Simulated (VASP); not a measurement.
Input of a VASP 6.6.1 run:

The input INCAR:

```
SYSTEM = LaI
ALGO = Normal
EDIFF = 1E-7
ENCUT = 520
ISIF = 2
ISMEAR = 1
LASPH = .TRUE.
LCHARG = .FALSE.
LREAL = .FALSE.
LWAVE = .FALSE.
NBANDS = 26
NELM = 100
PREC = Accurate
SIGMA = 0.05
```

Contents of KPOINTS:

```
k-points
0
G
  6 6 3
  0 0 0
```

File POSCAR:

```
LaI
1.0
    3.9292000000      0.0000000000      0.0000000000
   -1.9646000000      3.4027870000      0.0000000000
    0.0000000000      0.0000000000      9.7120000000
La I
2 2
Direct
    0.0000000000      0.0000000000      0.0000000000
    0.0036734594      0.0073469189      0.5000000000
    0.3333333333      0.6666666667      0.2500000000
    0.6666666667      0.3333333333      0.7500000000
```

Potentials or basis: VASP PAW LDA potentials, release 64 (La, I).

The run is started by

```console
$ cat potpaw_LDA.64/La/POTCAR potpaw_LDA.64/I/POTCAR > POTCAR
$ mpirun -np 1 vasp_std > vasp.out
```

(1) Predict the pressure.

(2) Estimate the band gap on the k mesh.

(3) What does it give for the largest force?

Answers

(1) -3.2 GPa.

(2) zero (band 18 reaches 8.85 eV, above the bottom of band 19 at 8.60 eV).

(3) 0.069 eV/Å.

Caveat: spin-orbit coupling is left out, which moves the levels of the heavy elements.

Cost: the LDA single point behind this (4 atoms in its input) took 2.9 min on one MPI rank of Intel Xeon Platinum 8375C (Ice Lake). The host was shared with other jobs.
